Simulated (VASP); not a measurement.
Wanted: the native input for a VASP 6.6.1 run.

| Quantity | Value |
| --- | --- |
| Task | single point |
| Functional | revPBE |
| Potentials or basis | VASP PAW PBE potentials, release 64 (I) |
| Cutoff | 520 eV |
| k mesh | 1 × 1 × 1 |
| Occupations | fermi-dirac, width 0.01 eV |
| Spin | no spin polarisation |
| Dipole correction | no |
| Further INCAR settings | ALGO = Normal; EDIFF = 1e-07; NBANDS = 14 |

The structure of I2 lies in POSCAR:

```
I
1.0
   12.0000000000      0.0000000000      0.0000000000
    0.0000000000     12.3000000000      0.0000000000
    0.0000000000      0.0000000000     12.6000000000
I
2
Direct
    0.5000000000      0.5000000000      0.3930596227
    0.5000000000      0.5000000000      0.6069403773
```

These files were run (other wordings do the same):

INCAR

```
PREC = Accurate
ENCUT = 520
EDIFF = 1E-7
ISMEAR = -1
SIGMA = 0.01
LREAL = False
LASPH = True
NELM = 80
ALGO = Normal
ISIF = 2
LWAVE = False
LCHARG = False
GGA = RE
NBANDS = 14
```

KPOINTS

```
Automatic mesh
0
Gamma
  1 1 1
```

Potentials or basis: VASP PAW PBE potentials, release 64 (I).

The run is started by

```bash
$ cat potpaw_PBE.64/I/POTCAR > POTCAR
$ mpirun -np 1 vasp_gam > vasp.out
```

Results of the run:

```json
{
  "Largest force": "0.020 eV/Å",
  "Gap between the frontier levels": "1.82 eV"
}
```

Caveat: the PAW data sets were made with another functional, which shifts forces and pressure a little; spin-orbit coupling is left out, which moves the levels of the heavy elements.

It took 2.9 min on 1 thread of AMD EPYC 7R43 64-Core Processor (Zen 3) (shared host), peak memory 1.1 GiB.
